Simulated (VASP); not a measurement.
Input of a VASP 6.6.1 run:

File INCAR:

```
PREC     = Accurate       # precision mode
ENCUT    = 400            # plane-wave cutoff, eV
EDIFF    = 1E-6           # SCF threshold, eV
ISMEAR   = -1             # smearing method
SIGMA    = 0.0816         # smearing width, eV
LREAL    = F              # projectors in reciprocal space
LASPH    = T              # aspherical terms in the spheres
NELM     = 120            # most SCF steps
ALGO     = Normal         # electronic algorithm
ISIF     = 2              # what is computed and relaxed
LWAVE    = F              # write WAVECAR
LCHARG   = F              # write CHGCAR
GGA      = PS             # functional
NBANDS   = 50             # bands
GGA_COMPAT= F
```

File KPOINTS:

```
regular mesh
0
Gamma
  6 6 6
```

Contents of POSCAR:

```
AgPd7
1.0
    0.0000000000      3.9469666398      3.9469666398
    3.9469666398      0.0000000000      3.9469666398
    3.9469666398      3.9469666398      0.0000000000
Ag Pd
1 7
Direct
    0.0000000000      0.0000000000      0.0000000000
    0.0000000000      0.0000000000      0.5000000000
    0.0000000000      0.5000000000      0.0000000000
    0.0000000000      0.5000000000      0.5000000000
    0.5000000000      0.0000000000      0.0000000000
    0.5000000000      0.0000000000      0.5000000000
    0.5000000000      0.5000000000      0.0000000000
    0.5000000000      0.5000000000      0.5000000000
```

Potentials or basis: VASP PAW PBE potentials, release 64 (Ag, Pd).

Command:

```bash
$ cat potpaw_PBE.64/Ag/POTCAR potpaw_PBE.64/Pd/POTCAR > POTCAR
$ mpirun -np 1 vasp_std > vasp.out
```

Question: Estimate the pressure.

Answer: -7.5 GPa.

Question: Estimate the band gap on the k mesh.

Answer: Zero (an odd number of electrons rules out a gap without spin polarisation).

Caveat: the cell stands under tension; the PAW data sets were made with another functional, which shifts forces and pressure a little.

The PBEsol single point behind this (8 atoms in its input) took 88 s (wall time) on one MPI rank of Intel Xeon 8481C. The host was shared with other jobs.
